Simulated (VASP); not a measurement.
# AgI (P6_3mc) in VASP: notebook

The runs below take AgI through single point, relaxation of cell and atoms, with r2SCAN.

All numbers are computed with VASP 6.6.1; they aren't measurements. Logs are shortened: lines on timing, memory, paths and dates and some standing lists are left out, and cuts for length are marked.

## Step 1: The cell of the first run

Symmetry: P6_3mc, No. 186, hexagonal system. The conventional cell has a = 4.743 Å, b = 4.743 Å, c = 7.507 Å, α = 90.00°, β = 90.00°, γ = 120.00°. Ag (site symmetry 3m) has 4 I at 2.82 to 2.89 Å within 3.7 Å. Within 3.7 Å of I (site symmetry 3m) lie 4 Ag at 2.82 to 2.89 Å.

## Step 2: Single point, r2SCAN (in-plane strain +0.02)

The input, POSCAR:

```
AgI
1.0
    4.7425617033      0.0000000000      0.0000000000
   -2.3712808517      4.1071789141      0.0000000000
    0.0000000000      0.0000000000      7.5071856868
Ag I
2 2
Direct
    0.6666666667      0.3333333333      0.6275119056
    0.3333333333      0.6666666667      0.1275119056
    0.6666666667      0.3333333333      0.0024880944
    0.3333333333      0.6666666667      0.5024880944
```

The input, INCAR.step1:

```
PREC = Accurate
ENCUT = 550
ISMEAR = 0
SIGMA = 0.01
LREAL = False
LASPH = True
NELM = 120
NBANDS = 26
GGA = PE
ALGO = Normal
EDIFF = 1E-5
LWAVE = True
LCHARG = False
GGA_COMPAT = False
```

The input, INCAR.step2:

```
PREC = Accurate
ENCUT = 550
EDIFF = 1E-6
ISMEAR = 0
SIGMA = 0.01
LREAL = False
LASPH = True
NELM = 120
ALGO = Normal
ISIF = 2
LWAVE = False
LCHARG = False
METAGGA = R2SCAN
LMIXTAU = True
NBANDS = 26
ISTART = 1
GGA_COMPAT = False
```

The input, KPOINTS:

```
regular mesh
0
Gamma
  6 6 4
```

Potentials or basis: VASP PAW PBE potentials, release 64 (Ag, I).

The run is started by

```console
> cat potpaw_PBE.64/Ag/POTCAR potpaw_PBE.64/I/POTCAR > POTCAR
> cp INCAR.step1 INCAR
> mpirun -np 1 vasp_std > vasp.out
> cp INCAR.step2 INCAR
> mpirun -np 1 vasp_std > vasp.out
```

OUTCAR:

```text
PREC = Accurate
   ENCUT = 550
   EDIFF = 1E-6
   ISMEAR = 0
   LREAL = False
   LASPH = True
   NELM = 120
   ISIF = 2
   METAGGA = R2SCAN
   ISTART = 1

 ion  position               nearest neighbor table
   1  0.667  0.333  0.628-   3 2.82   4 2.89   4 2.89   4 2.89
   2  0.333  0.667  0.128-   4 2.82   3 2.89   3 2.89   3 2.89
   3  0.667  0.333  0.002-   1 2.82   2 2.89   2 2.89   2 2.89
   4  0.333  0.667  0.502-   2 2.82   1 2.89   1 2.89   1 2.89

  LATTYP: Found a hexagonal cell.
 ALAT       =     4.7425617033
 C/A-ratio  =     1.5829389592

  Lattice vectors:

 A1 = (   4.7425617033,   0.0000000000,   0.0000000000)
 A2 = (  -2.3712808517,   4.1071789141,   0.0000000000)
 A3 = (   0.0000000000,   0.0000000000,   7.5071856868)

Analysis of symmetry for initial positions (statically):
=====================================================================
 Subroutine PRICEL returns:
 Original cell was already a primitive cell.

 Routine SETGRP: Setting up the symmetry group for a
 hexagonal supercell.

 Subroutine GETGRP returns: Found 12 space group operations
 (whereof  6 operations were pure point group operations)
 out of a pool of 24 trial point group operations.

The static configuration has the point symmetry C_3v.
 The point group associated with its full space group is C_6v.

Analysis of symmetry for dynamics (positions and initial velocities):
=====================================================================
 Subroutine PRICEL returns:
 Original cell was already a primitive cell.

 Routine SETGRP: Setting up the symmetry group for a
 hexagonal supercell.

 Subroutine GETGRP returns: Found 12 space group operations
 (whereof  6 operations were pure point group operations)
 out of a pool of 24 trial point group operations.

The dynamic configuration has the point symmetry C_3v.
 The point group associated with its full space group is C_6v.

 Subroutine INISYM returns: Found 12 space group operations
 (whereof  6 operations are pure point group operations),
 and found     1 'primitive' translations

----------------------------------------------------------------------------------------

                                     Primitive cell

  volume of cell :     146.2291

  direct lattice vectors                    reciprocal lattice vectors
     4.742561703  0.000000000  0.000000000     0.210856508  0.121738062  0.000000000
[... 85 lines left out ...]
   NELM   =    120;   NELMIN=  2; NELMDL=  0     # of ELM steps
   EDIFF  = 0.1E-05   stopping-criterion for ELM
   LREAL  =      F    real-space projection
   EDIFFG = 0.1E-04   stopping-criterion for IOM
   NSW    =      0    number of steps for IOM
   IBRION =     -1    ionic relax: 0-MD 1-quasi-New 2-CG
   NFREE  =      0    steps in history (QN), initial steepest desc. (CG)
   ISIF   =      2    stress and relaxation
   ISYM   =      2    0-nonsym 1-usesym 2-fastsym
   POTIM  = 0.5000    time-step for ionic-motion
   TEBEG  =    0.0;   TEEND  =   0.0 temperature during run
   PSTRESS=    0.0 pullay stress
   NELECT =      36.0000    total number of electrons
   NUPDOWN=      -1.0000    fix difference up-down
   EMIN   =  10.00;   EMAX   =-10.00  energy-range for DOS
   EFERMI =   0.00;   METHOD = LEGACY
   ISMEAR =     0;   SIGMA  =   0.01  broadening in eV -4-tet -1-fermi 0-gaus
   EFERMI_NEDOS =   21; number of points for ismear=-14 and -15
   IALGO  =     38    algorithm
   IMIX   =      4    mixing-type and parameters
     AMIX     =   0.40;   BMIX     =  1.00
     AMIX_MAG =   1.60;   BMIX_MAG =  1.00
  volume/ion in A,a.u.               =      36.56       246.70
  Fermi-wavevector in a.u.,A,eV,Ry     =   1.026040  1.938935 14.323651  1.052759
  Thomas-Fermi vector in A             =   2.159912
   LORBIT       =      0    0 simple, 1 ext, 2 COOP (PROOUT), +10 PAW based schemes
   METAGGA = R2SCAN    functional components
   LHFCALC =     F    Hartree Fock is set to
   AEXX    =    0.0000 exact exchange contribution
   IVDW    =     0    specifies the selected vdW correction
   LEPSILON=     F    determine dielectric tensor
   LRPA    =     F    only Hartree local field effects (RPA)
 non-spin polarized calculation
 Gauss-broadening in eV      SIGMA  =   0.01
  energy-cutoff  :      550.00
  volume of cell :      146.23
 maximum number of plane-waves:      4341
   NGX = 19   NGY = 19   NGZ = 29

 number of electron      35.9999996 magnetization

 Free energy of the ion-electron system (eV)
  ---------------------------------------------------
  ext. energy  EPLUGINS =         0.00000000
  ---------------------------------------------------
  free energy    TOTEN  =       -93.02907937 eV

  energy without entropy =      -93.02907937  energy(sigma->0) =      -93.02907937

 E-fermi :   2.2263     XC(G=0):  -8.6203

 val. band max:        2.1504532325   @ k =   0.0000   0.0000   0.0000
 cond. band min:       3.9994369979   @ k =   0.0000   0.0000   0.0000
 fundamental gap:      1.8489837654
 Fermi energy:         2.2262860410

 k-point     1 :       0.0000    0.0000    0.0000
  band No.  band energies     occupation
      1     -10.6876      2.00000
      2     -10.4095      2.00000
      3      -1.7954      2.00000
      4      -1.7445      2.00000
      5      -1.7445      2.00000
      6      -1.6709      2.00000
[... 598 lines left out ...]
     25      10.7314      0.00000
     26      10.7314      0.00000

------------------------ aborting loop because EDIFF is reached ----------------------------------------

  FORCE on cell =-STRESS in cart. coord.  units (eV):
  Direction    XX          YY          ZZ          XY          YZ          ZX
  --------------------------------------------------------------------------------------
  -------------------------------------------------------------------------------------
  Total       -1.1077774     -1.1077774      0.1111435      0.0000000     -0.0000000      0.0000000
  in kB      -12.1375016    -12.1375016      1.2177576      0.0000000     -0.0000000      0.0000000
  external PRESSURE =      -7.6857486 kB  Pullay stress =       0.0000000 kB

 VOLUME and BASIS-vectors are now :
 -----------------------------------------------------------------------------
  energy-cutoff  :      550.00
  volume of cell :      146.23
      direct lattice vectors                 reciprocal lattice vectors
     4.742561703  0.000000000  0.000000000     0.210856508  0.121738062  0.000000000
    -2.371280852  4.107178914  0.000000000     0.000000000  0.243476123  0.000000000
     0.000000000  0.000000000  7.507185687     0.000000000  0.000000000  0.133205710

 POSITION                                       TOTAL-FORCE (eV/Angst)
 -----------------------------------------------------------------------------------
      2.37128      1.36906      4.71085        -0.000000     -0.000000     -0.125945
     -0.00000      2.73812      0.95726         0.000000      0.000000     -0.125945
      2.37128      1.36906      0.01868        -0.000000     -0.000000      0.125945
     -0.00000      2.73812      3.77227        -0.000000      0.000000      0.125945
 -----------------------------------------------------------------------------------
    total drift:                               -0.000000      0.000000     -0.001131

  FREE ENERGIE OF THE ION-ELECTRON SYSTEM (eV)
  ---------------------------------------------------
  free  energy   TOTEN  =       -93.0290793681 eV

  energy  without entropy=      -93.0290793681  energy(sigma->0) =      -93.02907937
```

OUTCAR.step1:

```text
PREC = Accurate
   ENCUT = 550
   ISMEAR = 0
   LREAL = False
   LASPH = True
[... 833 lines left out ...]
      2.37128      1.36906      4.71085         0.000000      0.000000     -0.121212
     -0.00000      2.73812      0.95726         0.000000      0.000000     -0.121212
      2.37128      1.36906      0.01868        -0.000000     -0.000000      0.121212
     -0.00000      2.73812      3.77227        -0.000000      0.000000      0.121212
 -----------------------------------------------------------------------------------
    total drift:                               -0.000000      0.000000      0.001137

  FREE ENERGIE OF THE ION-ELECTRON SYSTEM (eV)
  ---------------------------------------------------
  free  energy   TOTEN  =        -9.5663902791 eV

  energy  without entropy=       -9.5663902791  energy(sigma->0) =       -9.56639028
```

OSZICAR.step1:

```text
N       E                     dE             d eps       ncg     rms          rms(c)
DAV:   1     0.207001425821E+03    0.20700E+03   -0.15931E+04  1092   0.123E+03
DAV:   2     0.117239713288E+01   -0.20583E+03   -0.19759E+03  1240   0.236E+02
DAV:   3    -0.953367122155E+01   -0.10706E+02   -0.10640E+02  1316   0.530E+01
DAV:   4    -0.972951386655E+01   -0.19584E+00   -0.19574E+00  1396   0.713E+00
DAV:   5    -0.973112574668E+01   -0.16119E-02   -0.16119E-02  1254   0.714E-01    0.629E+00
DAV:   6    -0.956377303666E+01    0.16735E+00   -0.54497E-01  1132   0.809E+00    0.470E+00
DAV:   7    -0.956569065195E+01   -0.19176E-02   -0.14992E-01  1130   0.177E+00    0.186E+00
DAV:   8    -0.956600649262E+01   -0.31584E-03   -0.10232E-02  1182   0.928E-01    0.423E-01
DAV:   9    -0.956627646837E+01   -0.26998E-03   -0.23116E-03  1204   0.449E-01    0.900E-02
DAV:  10    -0.956632684759E+01   -0.50379E-04   -0.15452E-04  1182   0.139E-01    0.336E-02
DAV:  11    -0.956639526633E+01   -0.68419E-04   -0.14978E-04  1122   0.841E-02    0.395E-02
DAV:  12    -0.956639027912E+01    0.49872E-05   -0.11289E-05   916   0.324E-02
   1 F= -.95663903E+01 E0= -.95663903E+01  d E =-.115777E-19
```

Run time: 8.2 min. Hardware: 1 thread of Oxide Virtual Turin-like, shared host; peak memory 0.3 GiB.

What came out:

```
Free energy            : -93.0291 eV
Pressure               : -0.8 GPa
Largest force          : 0.126 eV/Å
Band gap on the k mesh : 1.85 eV
```

Forces in eV/Å, atoms in the order of the input:
```
Ag   0.000  0.000 -0.126
Ag   0.000  0.000 -0.126
I    0.000  0.000  0.126
I    0.000  0.000  0.126
```

Caveat: the cell differs from its parent crystal (in-plane strain +0.02); the PAW data sets were made with another functional, which shifts forces and pressure a little; spin-orbit coupling is left out, which moves the levels of the heavy elements.

(Continued in part 2 of 2.)
